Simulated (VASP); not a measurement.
Set up this calculation in VASP 6.6.1, as the native input.

```
Task                   : single point
Functional             : PBEsol
Potentials or basis    : VASP PAW PBE potentials, release 64 (Sn_d, O)
Cutoff                 : 600 eV
k mesh                 : 4 × 2 × 3
Occupations            : gaussian, width 0.01 eV
Spin                   : no spin polarisation
Dipole correction      : no
Further INCAR settings : ALGO = Normal; EDIFF = 1e-06; NBANDS = 28
```

The structure of SnO lies in POSCAR:

```
SnO
1.0
    3.3550050000      0.0000000000      0.0000000000
    0.0000000000      5.6741040000      0.0000000000
    0.0000000000      0.0000000000      4.2219700000
Sn O
2 2
Direct
    0.0001975502      0.2321413646      0.5132397641
    0.4998334137      0.7678956877      0.0130444341
    0.0000410600      0.8907441925      0.7361868668
    0.4997291926      0.1089808856      0.2375553392
```

One way to write it, as run:

INCAR

```
SYSTEM = SnO
ALGO = Normal
EDIFF = 1E-6
ENCUT = 600
GGA = PS
GGA_COMPAT = .False.
ISIF = 2
ISMEAR = 0
LASPH = .True.
LCHARG = .False.
LREAL = .False.
LWAVE = .False.
NBANDS = 28
NELM = 120
PREC = Accurate
SIGMA = 0.01
```

KPOINTS

```
k-points
0
Gamma
  4 2 3
  0 0 0
```

Potentials or basis: VASP PAW PBE potentials, release 64 (Sn_d, O).

Launch:

```console
$ cat potpaw_PBE.64/Sn_d/POTCAR potpaw_PBE.64/O/POTCAR > POTCAR
$ mpirun -np 1 vasp_std > vasp.out
```

Results of the run:

```yaml
Pressure: -3.1 GPa
Largest_force: 0.364 eV/Å
Band_gap_on_the_k_mesh: 1.60 eV (least direct gap 2.58 eV)
```

Caveat: the k points lie up to 0.55 Å⁻¹ apart; the PAW data sets were made with another functional, which shifts forces and pressure a little; spin-orbit coupling is left out, which moves the levels of the heavy elements.

It took 29 s on 1 thread of Intel(R) Xeon(R) Processor (Emerald Rapids), with other jobs on the host, peak memory 0.22 GiB.
